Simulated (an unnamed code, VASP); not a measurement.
# Ga3SbN2: VASP beside the unnamed code

File INCAR:

```
SYSTEM = Ga3SbN2
ALGO = Normal
EDIFF = 1E-6
EDIFFG = -0.04
ENCUT = 600
GGA = PE
IBRION = 2
ISIF = 3
ISMEAR = 0
LASPH = .True.
LCHARG = .False.
LREAL = .False.
LWAVE = .False.
NELM = 60
NSW = 90
PREC = Accurate
SIGMA = 0.1
```

The input KPOINTS:

```
k-points
0
Gamma
  6 6 4
  0 0 0
```

Contents of POSCAR:

```
Ga3SbN2
1.0
    4.3786332900      0.0000000000      0.0000000000
   -2.1893166500      3.7920076600      0.0000000000
    0.0000000000      0.0000000000      6.7340754400
Ga Sb N
3 1 2
Direct
    0.5000000000      0.0000000000      0.0000000000
    0.0000000000      0.5000000000      0.0000000000
    0.5000000000      0.5000000000      0.0000000000
    0.0000000000      0.0000000000      0.5000000000
    0.0000000000      0.0000000000      0.2759329900
    0.0000000000      0.0000000000      0.7240670100
```

Input for the unnamed code:

```yaml
crystal:
  lattice:
    - [4.37863329, 0.0, 0.0]
    - [-2.18931665, 3.79200766, 0.0]
    - [0.0, 0.0, 6.73407544]
  atoms:
    - { symbol: Ga, position: [0.5, 0.0, 0.0] }
    - { symbol: Ga, position: [0.0, 0.5, 0.0] }
    - { symbol: Ga, position: [0.5, 0.5, 0.0] }
    - { symbol: Sb, position: [0.0, 0.0, 0.5] }
    - { symbol: "N", position: [0.0, 0.0, 0.27593299] }
    - { symbol: "N", position: [0.0, 0.0, 0.72406701] }
basis:
  ecutwfc: 420
kpoints:
  mp_grid: { grid: [6, 6, 4] }
hamiltonian:
  xc: pbe
scf:
  occupations: { method: gaussian, width: 0.1 }
  lower_state_search: "off"
output:
  forces: true
  stress: true
  eigenvalues: true
relax:
  adjacent_minimum: "off"
  f_tol: 0.04
  max_steps: 70
  cell: { stress_tol: 0.4 }
```

Alike in both runs: task relaxation of cell and atoms; functional PBE; k mesh 6 × 6 × 4; occupations gaussian, width 0.1 eV; no spin polarisation.

|  | VASP | unnamed code |
| --- | --- | --- |
| version | VASP 6.6.1 | unnamed code |
| potentials or method | VASP PAW PBE potentials, release 64 (Ga_d, Sb, N), cutoff 600 eV | scalar-relativistic, plane waves, PAW |
| valence electrons in the cell | 54 | 64 |

|  | VASP | unnamed code | unnamed code less VASP |
| --- | --- | --- | --- |
| gap on the k mesh at the Fermi level, each at its own relaxed structure (eV) | none | none | - |
| relaxed volume (Å³/atom) | 26.07 | 26.44 | +0.368 |
| relaxed cell length with the largest relative difference (Å) | 5.660 | 6.578 | +0.9178 |

A gap of «none» marks a metal or a gap that the smearing closes. One of these differences is far larger than is usual between the two programs; its cause wasn't traced. VASP's potentials hold 54 valence electrons a cell and the unnamed code's 64, so a difference there can come from the potentials and not from the codes.

Spin-orbit coupling is off throughout. Noted on VASP's run: the volume moved by over 15 %.

Cost of the runs:

- unnamed code: 188 s of wall time on 1 thread of an AMD EPYC (Zen 3), started by `dft run input.yaml --threads 1 --pin off --max-ram 2560MiB --backend cpu --events-out ev --progress --plain --runs-dir out`.

Each time is that of a single run on a host shared with other jobs, which can slow it. The unnamed code's time covers its whole relaxation, of 11 steps. The unnamed code was a development build. These times show the scale of the cost.
